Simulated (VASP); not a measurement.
# Ti3Nb (P4/mmm) in VASP: single point with LDA

Aim: the single point of Ti3Nb with LDA.

Program: VASP 6.6.1. These are calculated values, not measurements. Logs are shortened: lines on timing, memory, paths and dates and some standing lists are left out, and cuts for length are marked.

## 1. The cell of the first run

It takes space group P4/mmm (No. 123, tetragonal). The conventional cell has a = 3.828 Å, b = 3.828 Å, c = 4.231 Å, α = 90.00°, β = 90.00°, γ = 90.00°. Ti (site symmetry mmm) has 8 Ti at 2.71 to 2.85 Å and 4 Nb at 2.85 Å within 3.6 Å. Within 3.6 Å of Ti (site symmetry 4/mmm) lie 4 Nb at 2.71 Å and 8 Ti at 2.85 Å. Nb (site symmetry 4/mmm) has 12 Ti at 2.71 to 2.85 Å within 3.6 Å.

## 2. Single point, LDA (strain -0.050 along x and y, +0.050 along z)

Input file INCAR:

```
ALGO = All
EDIFF = 1E-6
ENCUT = 590
GGA = CA
GGA_COMPAT = False
ISEARCH = 1
ISIF = 2
ISMEAR = 0
KPAR = 4
LASPH = True
LCHARG = False
LREAL = False
LWAVE = False
NBANDS = 32
NELM = 300
PREC = Accurate
SIGMA = 0.15
```

Input file KPOINTS:

```
k-points
0
Gamma
  12 12 12
```

Input file POSCAR:

```
Ti3Nb
1.0
    3.8281304077      0.0000000000      0.0000000000
    0.0000000000      3.8281304077      0.0000000000
    0.0000000000      0.0000000000      4.2310915033
Ti Nb
3 1
Direct
    0.0000000000      0.5000000000      0.5000000000
    0.5000000000      0.0000000000      0.5000000000
    0.5000000000      0.5000000000      0.0000000000
    0.0000000000      0.0000000000      0.0000000000
```

Potentials or basis: VASP PAW LDA potentials, release 64 (Ti_sv, Nb_sv).

Command:

```
> cat potpaw_LDA.64/Ti_sv/POTCAR potpaw_LDA.64/Nb_sv/POTCAR > POTCAR
> mpirun -np 4 vasp_std > vasp.out
```

OUTCAR:

```text
EDIFF = 1E-6
   ENCUT = 590
   GGA = CA
   ISIF = 2
   ISMEAR = 0
   LASPH = True
   LREAL = False
   NELM = 300
   PREC = Accurate

 ion  position               nearest neighbor table
   1  0.000  0.500  0.500-   2 2.71   2 2.71   2 2.71   2 2.71   4 2.85   3 2.85   4 2.85   4 2.85
                             4 2.85   3 2.85   3 2.85   3 2.85
   2  0.500  0.000  0.500-   1 2.71   1 2.71   1 2.71   1 2.71   4 2.85   3 2.85   3 2.85   3 2.85
                             4 2.85   4 2.85   4 2.85   3 2.85
   3  0.500  0.500  0.000-   4 2.71   4 2.71   4 2.71   4 2.71   2 2.85   2 2.85   2 2.85   2 2.85
                             1 2.85   1 2.85   1 2.85   1 2.85
   4  0.000  0.000  0.000-   3 2.71   3 2.71   3 2.71   3 2.71   2 2.85   1 2.85   2 2.85   1 2.85
                             2 2.85   1 2.85   2 2.85   1 2.85

  LATTYP: Found a simple tetragonal cell.
 ALAT       =     3.8281304077
 C/A-ratio  =     1.1052631579

  Lattice vectors:

 A1 = (   3.8281304077,   0.0000000000,   0.0000000000)
 A2 = (   0.0000000000,   3.8281304077,   0.0000000000)
 A3 = (   0.0000000000,   0.0000000000,   4.2310915033)

Analysis of symmetry for initial positions (statically):
=====================================================================
 Subroutine PRICEL returns:
 Original cell was already a primitive cell.

 Routine SETGRP: Setting up the symmetry group for a
 simple tetragonal supercell.

 Subroutine GETGRP returns: Found 16 space group operations
 (whereof 16 operations were pure point group operations)
 out of a pool of 16 trial point group operations.

The static configuration has the point symmetry D_4h.

Analysis of symmetry for dynamics (positions and initial velocities):
=====================================================================
 Subroutine PRICEL returns:
 Original cell was already a primitive cell.

 Routine SETGRP: Setting up the symmetry group for a
 simple tetragonal supercell.

 Subroutine GETGRP returns: Found 16 space group operations
 (whereof 16 operations were pure point group operations)
 out of a pool of 16 trial point group operations.

The dynamic configuration has the point symmetry D_4h.

 Subroutine INISYM returns: Found 16 space group operations
 (whereof 16 operations are pure point group operations),
 and found     1 'primitive' translations

----------------------------------------------------------------------------------------

                                     Primitive cell

  volume of cell :      62.0049

  direct lattice vectors                    reciprocal lattice vectors
     3.828130408  0.000000000  0.000000000     0.261224121  0.000000000  0.000000000
     0.000000000  3.828130408  0.000000000     0.000000000  0.261224121  0.000000000
     0.000000000  0.000000000  4.231091503     0.000000000  0.000000000  0.236345633

  length of vectors
     3.828130408  3.828130408  4.231091503     0.261224121  0.261224121  0.236345633

  position of ions in fractional coordinates (direct lattice)
     0.000000000  0.500000000  0.500000000
     0.500000000  0.000000000  0.500000000
     0.500000000  0.500000000  0.000000000
     0.000000000  0.000000000  0.000000000

  ion indices of the primitive-cell ions
   primitive index   ion index
                 1           1
                 2           2
                 3           3
                 4           4

----------------------------------------------------------------------------------------

 KPOINTS: k-points

Automatic generation of k-mesh.
 Grid dimensions read from file:
 generate k-points for:   12   12   12

 Generating k-lattice:

  Cartesian coordinates                     Fractional coordinates (reciprocal lattice)
     0.021768677  0.000000000  0.000000000     0.083333333  0.000000000  0.000000000
     0.000000000  0.021768677  0.000000000     0.000000000  0.083333333  0.000000000
     0.000000000  0.000000000  0.019695469     0.000000000  0.000000000  0.083333333

  Length of vectors
     0.021768677  0.021768677  0.019695469

  Shift w.r.t. Gamma in fractional coordinates (k-lattice)
     0.000000000  0.000000000  0.000000000

 Subroutine IBZKPT returns following result:
 ===========================================

 Found    196 irreducible k-points:

 Following reciprocal coordinates:
            Coordinates               Weight
  0.000000  0.000000  0.000000      1.000000
  0.083333  0.000000  0.000000      4.000000
  0.166667  0.000000  0.000000      4.000000
  0.250000  0.000000  0.000000      4.000000
  0.333333  0.000000  0.000000      4.000000
  0.416667  0.000000  0.000000      4.000000
[... 16 lines left out ...]
  0.333333  0.333333  0.000000      4.000000
  0.416667  0.333333  0.000000      8.000000
 [... further k-points ...]
   k-points           NKPTS =    196   k-points in BZ     NKDIM =    196   number of bands    NBANDS=     32
   number of dos      NEDOS =    301   number of ions     NIONS =      4
   total plane-waves  NPLWV =  32400
   dimension x,y,z NGX =    30 NGY =   30 NGZ =   36
   dimension x,y,z NGXF=    60 NGYF=   60 NGZF=   72
   ions per type =               3   1
   NGX,Y,Z   is equivalent  to a cutoff of  13.03, 13.03, 14.14 a.u.
   NGXF,Y,Z  is equivalent  to a cutoff of  26.06, 26.06, 28.29 a.u.
 SYSTEM =  unknown system
   PREC   = accura    normal or accurate (medium, high low for compatibility)
   ISTART =      0    job   : 0-new  1-cont  2-samecut
   ICHARG =      2    charge: 1-file 2-atom 10-const
   ISPIN  =      1    spin polarized calculation?
   LNONCOLLINEAR =      F non collinear calculations
   LSORBIT =      F    spin-orbit coupling
   LASPH  =      T    aspherical Exc in radial PAW
   ENCUT  =  590.0 eV  43.36 Ry    6.59 a.u.   7.58  7.58  8.38*2*pi/ulx,y,z
   NELM   =    300;   NELMIN=  2; NELMDL= -5     # of ELM steps
   EDIFF  = 0.1E-05   stopping-criterion for ELM
   LREAL  =      F    real-space projection
   EDIFFG = 0.1E-04   stopping-criterion for IOM
   NSW    =      0    number of steps for IOM
   IBRION =     -1    ionic relax: 0-MD 1-quasi-New 2-CG
   NFREE  =      0    steps in history (QN), initial steepest desc. (CG)
   ISIF   =      2    stress and relaxation
   ISYM   =      2    0-nonsym 1-usesym 2-fastsym
   POTIM  = 0.5000    time-step for ionic-motion
   TEBEG  =    0.0;   TEEND  =   0.0 temperature during run
   PSTRESS=    0.0 pullay stress
   NELECT =      49.0000    total number of electrons
   NUPDOWN=      -1.0000    fix difference up-down
   EMIN   =  10.00;   EMAX   =-10.00  energy-range for DOS
   EFERMI =   0.00;   METHOD = LEGACY
   ISMEAR =     0;   SIGMA  =   0.15  broadening in eV -4-tet -1-fermi 0-gaus
   EFERMI_NEDOS =   21; number of points for ismear=-14 and -15
   IALGO  =     58    algorithm
   IMIX   =      4    mixing-type and parameters
     AMIX     =   0.40;   BMIX     =  1.00
     AMIX_MAG =   1.60;   BMIX_MAG =  1.00
  volume/ion in A,a.u.               =      15.50       104.61
  Fermi-wavevector in a.u.,A,eV,Ry     =   1.513555  2.860204 31.168893  2.290849
  Thomas-Fermi vector in A             =   2.623331
   LORBIT       =      0    0 simple, 1 ext, 2 COOP (PROOUT), +10 PAW based schemes
   GGA     = CA    functional components
   LHFCALC =     F    Hartree Fock is set to
   AEXX    =    0.0000 exact exchange contribution
   IVDW    =     0    specifies the selected vdW correction
   LEPSILON=     F    determine dielectric tensor
   LRPA    =     F    only Hartree local field effects (RPA)
 non-spin polarized calculation
 Gauss-broadening in eV      SIGMA  =   0.15
  energy-cutoff  :      590.00
  volume of cell :       62.00
 maximum number of plane-waves:      2057
   NGX = 15   NGY = 15   NGZ = 17

 number of electron      49.0000011 magnetization

 Free energy of the ion-electron system (eV)
  ---------------------------------------------------
  ext. energy  EPLUGINS =         0.00000000
  ---------------------------------------------------
  free energy    TOTEN  =       -36.54279306 eV

  energy without entropy =      -36.47599693  energy(sigma->0) =      -36.50939500

 E-fermi :  10.2898     XC(G=0): -12.6430

 val. band max:       10.2896418625   @ k =   0.5000   0.5000   0.1667
 cond. band min:      10.2945853729   @ k =   0.4167   0.3333   0.4167
 fundamental gap:      0.0049435104
 Fermi energy:        10.2898424719

 k-point     1 :       0.0000    0.0000    0.0000
  band No.  band energies     occupation
      1     -45.5162      2.00000
      2     -45.2937      2.00000
      3     -45.2766      2.00000
      4     -43.5010      2.00000
      5     -22.4741      2.00000
      6     -22.4741      2.00000
[... 24 lines left out ...]
     31      14.8258      0.00000
     32      14.8277      0.00000

 k-point     2 :       0.0833    0.0000    0.0000
  band No.  band energies     occupation
      1     -45.5120      2.00000
      2     -45.2939      2.00000
      3     -45.2798      2.00000
      4     -43.5018      2.00000
      5     -22.4634      2.00000
      6     -22.4613      2.00000
[... 24 lines left out ...]
     31      14.2175      0.00000
     32      14.5252      0.00000

 k-point     3 :       0.1667    0.0000    0.0000
  band No.  band energies     occupation
      1     -45.4996      2.00000
      2     -45.2970      2.00000
      3     -45.2867      2.00000
      4     -43.5041      2.00000
      5     -22.4320      2.00000
      6     -22.4238      2.00000
[... 24 lines left out ...]
     31      13.8193      0.00000
     32      14.0239      0.00000

 k-point     4 :       0.2500    0.0000    0.0000
  band No.  band energies     occupation
      1     -45.4802      2.00000
      2     -45.3113      2.00000
      3     -45.2886      2.00000
      4     -43.5072      2.00000
      5     -22.3826      2.00000
      6     -22.3643      2.00000
[... 654 lines left out ...]
     31      12.7268      0.00000
     32      12.9198      0.00000

 k-point    23 :       0.3333    0.3333    0.0000
  band No.  band energies     occupation
      1     -45.4162      2.00000
      2     -45.3486      2.00000
      3     -45.3056      2.00000
      4     -43.5128      2.00000
      5     -22.4547      2.00000
      6     -22.3037      2.00000
[... 24 lines left out ...]
     31      12.7601      0.00000
     32      13.1394      0.00000

 k-point    24 :       0.4167    0.3333    0.0000
  band No.  band energies     occupation
      1     -45.3986      2.00000
      2     -45.3615      2.00000
      3     -45.3087      2.00000
      4     -43.5134      2.00000
      5     -22.4494      2.00000
      6     -22.3672      2.00000
[... 24 lines left out ...]
     31      12.6170      0.00000
     32      12.7048      0.00000

 [... further k-points ...]

------------------------ aborting loop because EDIFF is reached ----------------------------------------

  FORCE on cell =-STRESS in cart. coord.  units (eV):
  Direction    XX          YY          ZZ          XY          YZ          ZX
  --------------------------------------------------------------------------------------
  -------------------------------------------------------------------------------------
  Total        2.6197736      2.6197736      3.4292037      0.0000000      0.0000000      0.0000000
  in kB       67.6937352     67.6937352     88.6090329      0.0000000      0.0000000      0.0000000
  external PRESSURE =      74.6655011 kB  Pullay stress =       0.0000000 kB

 VOLUME and BASIS-vectors are now :
 -----------------------------------------------------------------------------
  energy-cutoff  :      590.00
  volume of cell :       62.00
      direct lattice vectors                 reciprocal lattice vectors
     3.828130408  0.000000000  0.000000000     0.261224121  0.000000000  0.000000000
     0.000000000  3.828130408  0.000000000     0.000000000  0.261224121  0.000000000
     0.000000000  0.000000000  4.231091503     0.000000000  0.000000000  0.236345633

 POSITION                                       TOTAL-FORCE (eV/Angst)
 -----------------------------------------------------------------------------------
      0.00000      1.91407      2.11555         0.000000      0.000000      0.000000
      1.91407      0.00000      2.11555         0.000000      0.000000      0.000000
      1.91407      1.91407      0.00000         0.000000      0.000000      0.000000
      0.00000      0.00000      0.00000         0.000000      0.000000      0.000000
 -----------------------------------------------------------------------------------
    total drift:                                0.000000      0.000000     -0.000000

  FREE ENERGIE OF THE ION-ELECTRON SYSTEM (eV)
  ---------------------------------------------------
  free  energy   TOTEN  =       -36.5427930646 eV

  energy  without entropy=      -36.4759952555  energy(sigma->0) =      -36.50939416
```

Run time: 2 min. Hardware: 4 MPI ranks of Intel Xeon 6975P-C (Granite Rapids), shared host; peak memory 0.86 GiB.

What came out:

```
Free energy            : -36.5428 eV
Pressure               : 7.5 GPa
Band gap on the k mesh : zero (an odd number of electrons rules out a gap without spin polarisation)
```

Caveat: the cell differs from its parent crystal (strain -0.050 along x and y, +0.050 along z); the cell stands under pressure.
